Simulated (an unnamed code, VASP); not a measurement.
Two plane-wave programs on Pt

```
Pt
1.0
     2.70829    0.00000    0.00000
    -1.35415    2.34545    0.00000
     0.00000    0.00000    9.35302
Pt
4
Direct
  0.63638 0.31116 0.37500
  0.63638 0.31116 0.87500
  0.36362 0.68884 0.12500
  0.36362 0.68884 0.62500
```

Change from the starting cell: mode 1 frozen in at -0.052 Å and mode 2 at -0.052 Å (largest displacements).

Alike in both runs: task single point; functional LDA; k mesh 18 × 18 × 6; occupations gaussian, width 0.15 eV; no spin polarisation.

```csv
,VASP,unnamed code
version,VASP 6.6.1,unnamed code
potentials or method,"VASP PAW LDA potentials, release 64 (Pt), cutoff 520 eV","scalar-relativistic, plane waves, PAW"
valence electrons in the cell,40,72
```

VASP gave:

* gap on the k mesh at the Fermi level (eV): none
* pressure (GPa): 1.1
* traceless stress, the component that is largest in VASP (GPa): 0.44
* rms of the force components (eV/Å): 0.045

**Question.** What did the unnamed code give for the same quantities?

**Answer.** gap on the k mesh at the Fermi level (eV): none; pressure (GPa): 0.3; traceless stress, the component that is largest in VASP (GPa): 0.26; rms of the force components (eV/Å): 0.047.

LDA's correlation is that of Perdew and Zunger in VASP and of Perdew and Wang (1992) in the unnamed code. Atom by atom the forces differ by 0.003 eV/Å (rms over components). A gap of «none» marks a metal or a gap that the smearing closes. VASP's potentials hold 40 valence electrons a cell and the unnamed code's 72, so a difference there can come from the potentials and not from the codes.

Neither program's run includes spin-orbit coupling.

Time and hardware:

|  | VASP | unnamed code |
| --- | --- | --- |
| wall time | not given | 19 s |
| run on | 1 core | 4 threads |
| processor | Intel Xeon 6975P-C (Granite Rapids) | Arm Neoverse V1 |
| launch command | `mpirun -np 1 vasp_std > vasp.out` | `dft run input.yaml --threads 4 --pin off --max-ram 8192MiB --backend cpu --events-out ev --progress --plain --runs-dir out` |

Each run was timed once on a host shared with other jobs, which can slow it. A run may also have computed things that aren't shown. The unnamed code was a development build. These times show the scale of the cost.
